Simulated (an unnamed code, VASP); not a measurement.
## Cr in VASP and in the unnamed code

The input INCAR:

```
ALGO = Normal ; EDIFF = 1E-6
ENCUT = 400 ; GGA = PS
GGA_COMPAT = F ; ISIF = 2
ISMEAR = -1 ; ISPIN = 2
ISYM = 0 ; LASPH = T
LCHARG = F ; LMAXMIX = 4
LORBIT = 11 ; LREAL = F
LWAVE = F ; MAGMOM = 6
NBANDS = 16 ; NELM = 200
PREC = Accurate ; SIGMA = 0.01
```

File KPOINTS:

```
k-points
0
Gamma
  1 1 1
```

Contents of POSCAR:

```
Cr
1.0
   14.0000000000      0.0000000000      0.0000000000
    0.0000000000     14.4000000000      0.0000000000
    0.0000000000      0.0000000000     14.8000000000
Cr
1
Direct
    0.5000000000      0.5000000000      0.5000000000
```

Input for the unnamed code:

```yaml
crystal:
  lattice:
    - [14.0, 0.0, 0.0]
    - [0.0, 14.4, 0.0]
    - [0.0, 0.0, 14.8]
  atoms:
    - { symbol: Cr, position: [0.5, 0.5, 0.5], spin: 6.0 }
  symmetry: { detect: false, time_reversal: true }
hamiltonian:
  xc: pbesol
  pseudopotentials:
    kind: paw
    paw:
      Cr: "pseudopotentials/Cr.paw"
basis:
  ecutwfc: 420
  fft_grid_basis: typed
kpoints:
  mp_grid: { grid: [1, 1, 1], shift: [0, 0, 0] }
magnetization:
  spin_polarized: true
scf:
  occupations: { method: fermi_dirac, width: 0.01 }
output:
  write_density: true
  write_potential: true
  elf: true
  volumetric_format: npy
```

Alike in both runs: task single point; functional PBEsol; k mesh 1 × 1 × 1; occupations fermi-dirac, width 0.01 eV; collinear spin.

|  | VASP | unnamed code |
| --- | --- | --- |
| version | VASP 6.6.1 | unnamed code |
| potentials or method | VASP PAW PBE potentials, release 64 (Cr_pv) | plane waves (420 eV) with PAW, scalar-relativistic |
| plane-wave cutoff (eV) | 400 | 420 |
| valence electrons in the cell | 12 | 14 |

```csv
,VASP,unnamed code,unnamed code less VASP
gap on the k mesh at the Fermi level (eV),2.39,2.38,-0.011
net moment per atom (μB),6.00,6.00,0.000
size of the moment on the site where the two differ most (μB),4.59,6.00,+1.411
```

VASP's potentials were made for PBE, not for PBEsol, and the unnamed code warns of the same on its side. Site moments also hang on the region over which each program counts them. VASP's potentials hold 12 valence electrons a cell and the unnamed code's 14, so a difference there can come from the potentials and not from the codes. The unnamed code's warnings: xc potential rough in thin density.

Time and hardware:

- unnamed code: 24 s of wall time on 4 threads of an Arm Neoverse V2, started by `dft run input.yaml --threads 4 --pin off --max-ram 8192MiB --backend cpu --events-out ev --progress --plain --runs-dir out`.

Each run was timed once on a host shared with other jobs, which can slow it. A run may also have computed things that aren't shown. The unnamed code was a development build.
